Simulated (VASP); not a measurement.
# WS2 in VASP: single point with PBEsol+D4

Aim: the single point of WS2 with PBEsol+D4.

Program: VASP 6.6.1. These are calculated values, not measurements. Logs are shortened: lines on timing, memory, paths and dates and some standing lists are left out, and cuts for length are marked.

### 1 The cell of the first run

The cell holds a slab with vacuum, 3 atoms: a = 3.131 Å, b = 3.131 Å, c = 25.131 Å, α = 90.00°, β = 90.00°, γ = 120.00°.

### 2 Single point, PBEsol+D4

INCAR

```
ALGO = Normal
DIPOL = 0.5 0.5 0.616
EDIFF = 1E-6
ENCUT = 400
GGA = PS
GGA_COMPAT = False
IDIPOL = 3
ISIF = 2
ISMEAR = 0
IVDW = 13
LASPH = True
LCHARG = True
LDIPOL = True
LELF = True
LREAL = False
LVACPOTAV = True
LVHAR = True
LWAVE = False
NBANDS = 20
NELM = 120
NELMDL = -8
PREC = Accurate
SIGMA = 0.04
```

KPOINTS

```
k-points
0
Gamma
  12 12 1
```

POSCAR

```
WS2
1.0
    3.1307378103      0.0000000000      0.0000000000
   -1.5653689052      2.7112984763      0.0000000000
    0.0000000000      0.0000000000     25.1312758577
S W
2 1
Direct
    0.6666666667      0.3333333333      0.5507769324
    0.6666666667      0.3333333333      0.6793010638
    0.3333333333      0.6666666667      0.6174503309
```

Potentials or basis: VASP PAW PBE potentials, release 64 (S, W_sv).

The run is started by

```sh
> cat potpaw_PBE.64/S/POTCAR potpaw_PBE.64/W_sv/POTCAR > POTCAR
> mpirun -np 1 vasp_std > vasp.out
```

OUTCAR:

```text
EDIFF = 1E-6
   ENCUT = 400
   GGA = PS
   ISIF = 2
   ISMEAR = 0
   IVDW = 13
   LASPH = True
   LREAL = False
   NELM = 120
   NELMDL = -8
   PREC = Accurate

 ion  position               nearest neighbor table
   1  0.667  0.333  0.551-   3 2.46   3 2.46   3 2.46
   2  0.667  0.333  0.679-   3 2.38   3 2.38   3 2.38
   3  0.333  0.667  0.617-   2 2.38   2 2.38   2 2.38   1 2.46   1 2.46   1 2.46

  LATTYP: Found a hexagonal cell.
 ALAT       =     3.1307378103
 C/A-ratio  =     8.0272694108

  Lattice vectors:

 A1 = (   3.1307378103,   0.0000000000,   0.0000000000)
 A2 = (  -1.5653689052,   2.7112984763,   0.0000000000)
 A3 = (   0.0000000000,   0.0000000000,  25.1312758577)

Analysis of symmetry for initial positions (statically):
=====================================================================
 Subroutine PRICEL returns:
 Original cell was already a primitive cell.

 Routine SETGRP: Setting up the symmetry group for a
 hexagonal supercell.

 Subroutine GETGRP returns: Found  6 space group operations
 (whereof  6 operations were pure point group operations)
 out of a pool of 24 trial point group operations.

The static configuration has the point symmetry C_3v.

Analysis of symmetry for dynamics (positions and initial velocities):
=====================================================================
 Subroutine PRICEL returns:
 Original cell was already a primitive cell.

 Routine SETGRP: Setting up the symmetry group for a
 hexagonal supercell.

 Subroutine GETGRP returns: Found  6 space group operations
 (whereof  6 operations were pure point group operations)
 out of a pool of 24 trial point group operations.

The dynamic configuration has the point symmetry C_3v.

 Subroutine INISYM returns: Found  6 space group operations
 (whereof  6 operations are pure point group operations),
 and found     1 'primitive' translations

----------------------------------------------------------------------------------------

                                     Primitive cell

  volume of cell :     213.3234

  direct lattice vectors                    reciprocal lattice vectors
     3.130737810  0.000000000  0.000000000     0.319413525  0.184413485  0.000000000
    -1.565368905  2.711298476  0.000000000     0.000000000  0.368826969  0.000000000
     0.000000000  0.000000000 25.131275858     0.000000000  0.000000000  0.039791056

[... 80 lines left out ...]
   LREAL  =      F    real-space projection
   EDIFFG = 0.1E-04   stopping-criterion for IOM
   NSW    =      0    number of steps for IOM
   IBRION =     -1    ionic relax: 0-MD 1-quasi-New 2-CG
   NFREE  =      0    steps in history (QN), initial steepest desc. (CG)
   ISIF   =      2    stress and relaxation
   ISYM   =      2    0-nonsym 1-usesym 2-fastsym
   POTIM  = 0.5000    time-step for ionic-motion
   TEBEG  =    0.0;   TEEND  =   0.0 temperature during run
   PSTRESS=    0.0 pullay stress
   NELECT =      26.0000    total number of electrons
   NUPDOWN=      -1.0000    fix difference up-down
   EMIN   =  10.00;   EMAX   =-10.00  energy-range for DOS
   EFERMI =   0.00;   METHOD = LEGACY
   ISMEAR =     0;   SIGMA  =   0.04  broadening in eV -4-tet -1-fermi 0-gaus
   EFERMI_NEDOS =   21; number of points for ismear=-14 and -15
   IALGO  =     38    algorithm
   IMIX   =      4    mixing-type and parameters
     AMIX     =   0.40;   BMIX     =  1.00
     AMIX_MAG =   1.60;   BMIX_MAG =  1.00
  volume/ion in A,a.u.               =      71.11       479.86
  Fermi-wavevector in a.u.,A,eV,Ry     =   0.811683  1.533858  8.963916  0.658829
  Thomas-Fermi vector in A             =   1.921087
   LORBIT       =      0    0 simple, 1 ext, 2 COOP (PROOUT), +10 PAW based schemes
   GGA     = PS    functional components
   LHFCALC =     F    Hartree Fock is set to
   AEXX    =    0.0000 exact exchange contribution
   IVDW    =    13    specifies the selected vdW correction
   LEPSILON=     F    determine dielectric tensor
   LRPA    =     F    only Hartree local field effects (RPA)
 non-spin polarized calculation
 Gauss-broadening in eV      SIGMA  =   0.04
  energy-cutoff  :      400.00
  volume of cell :      213.32
 maximum number of plane-waves:      3902
   NGX = 11   NGY = 11   NGZ = 81

 dipolmoment           0.000000      0.000000     -0.004852 electrons x Angstroem

 number of electron      26.0000006 magnetization

 dipolmoment           0.000000      0.000000      0.002275 electrons x Angstroem

 Free energy of the ion-electron system (eV)
  ---------------------------------------------------
  ext. energy  EPLUGINS =         0.00000000
  ---------------------------------------------------
  free energy    TOTEN  =       -25.15463532 eV

  energy without entropy =      -25.15463532  energy(sigma->0) =      -25.15463532

 E-fermi :  -2.1426     XC(G=0):  -3.1659

 val. band max:       -2.5509509839   @ k =   0.3333   0.3333   0.0000
 cond. band min:      -0.7499305526   @ k =   0.1667   0.1667   0.0000
 fundamental gap:      1.8010204313
 Fermi energy:        -2.1426029807

 k-point     1 :       0.0000    0.0000    0.0000
  band No.  band energies     occupation
      1     -76.4959      2.00000
      2     -40.7662      2.00000
      3     -40.5447      2.00000
      4     -40.5447      2.00000
      5     -17.3454      2.00000
      6     -15.8048      2.00000
[... 426 lines left out ...]
     19       4.6882      0.00000
     20       6.7859      0.00000

------------------------ aborting loop because EDIFF is reached ----------------------------------------

  DFT-D4 for vdW energy calculation

  Edisp (eV):   -0.52134

  FORCE on cell =-STRESS in cart. coord.  units (eV):
  Direction    XX          YY          ZZ          XY          YZ          ZX
  --------------------------------------------------------------------------------------
  -------------------------------------------------------------------------------------
  Total      -0.82726    -0.82726    -2.65684     0.00000     0.00000     0.00000
  in kB      -6.21317    -6.21317   -19.95432     0.00000     0.00000     0.00000
  external pressure =      -10.79 kB  Pullay stress =        0.00 kB

 VOLUME and BASIS-vectors are now :
 -----------------------------------------------------------------------------
  energy-cutoff  :      400.00
  volume of cell :      213.32
      direct lattice vectors                 reciprocal lattice vectors
     3.130737810  0.000000000  0.000000000     0.319413525  0.184413485  0.000000000
    -1.565368905  2.711298476  0.000000000     0.000000000  0.368826969  0.000000000
     0.000000000  0.000000000 25.131275858     0.000000000  0.000000000  0.039791056

 POSITION                                       TOTAL-FORCE (eV/Angst)
 -----------------------------------------------------------------------------------
      1.56537      0.90377     13.84173         0.000000     -0.000000      1.711867
      1.56537      0.90377     17.07170         0.000000     -0.000000      0.147111
     -0.00000      1.80753     15.51731        -0.000000      0.000000     -1.858978
 -----------------------------------------------------------------------------------
    total drift:                                0.000001     -0.000001     -0.000182

  FREE ENERGIE OF THE ION-ELECTRON SYSTEM (eV)
  ---------------------------------------------------
  free  energy   TOTEN  =       -25.6759740021 eV

  energy  without entropy=      -25.6759740021  energy(sigma->0) =      -25.67597400

 vacuum level on the upper side and lower side of the slab         3.120         3.071
```

OSZICAR:

```text
N       E                     dE             d eps       ncg     rms          rms(c)
DAV:   1     0.161708668657E+03    0.16171E+03   -0.12175E+04   920   0.834E+02
DAV:   2    -0.124490933846E+02   -0.17416E+03   -0.16989E+03  1040   0.219E+02
DAV:   3    -0.262535337261E+02   -0.13804E+02   -0.13730E+02  1068   0.619E+01
[... 18 lines left out ...]
DAV:  22    -0.251546125306E+02   -0.23752E-04   -0.92872E-07   840   0.324E-03    0.167E-03
DAV:  23    -0.251546223398E+02   -0.98091E-05   -0.13842E-07   728   0.138E-03    0.132E-03
DAV:  24    -0.251546322052E+02   -0.98654E-05   -0.29003E-07   712   0.131E-03    0.644E-04
DAV:  25    -0.251546344896E+02   -0.22844E-05   -0.43080E-08   680   0.773E-04    0.457E-04
DAV:  26    -0.251546353157E+02   -0.82610E-06   -0.16509E-08   564   0.428E-04
   1 F= -.25675974E+02 E0= -.25675974E+02  d E =-.171808E-48
```

It took 1.7 min on 1 thread of Intel Xeon 8259CL, shared host; peak memory 0.25 GiB.

What came out:

* Free energy: -25.6760 eV
* Largest force: 1.859 eV/Å
* Band gap on the k mesh: 1.80 eV (least direct gap 2.12 eV)
* Dispersion energy per atom: -0.174 eV

Forces on the atoms (eV/Å):
```
S    0.000  0.000  1.712
S    0.000  0.000  0.147
W    0.000  0.000 -1.859
```

Levels at points of the mesh, in eV from the valence-band top:
| k point | band 11 | band 12 | band 13 | band 14 | band 15 | band 16 |
| --- | --- | --- | --- | --- | --- | --- |
| (0.00, 0.00, 0.00) | -1.29 | -1.29 | -0.32 | 2.83 | 2.83 | 3.23 |
| (0.50, 0.00, 0.00) | -2.35 | -1.00 | -0.99 | 3.11 | 3.33 | 3.97 |

Caveat: the PAW data sets were made with another functional, which shifts forces and pressure a little; spin-orbit coupling is left out, which moves the levels of the heavy elements.
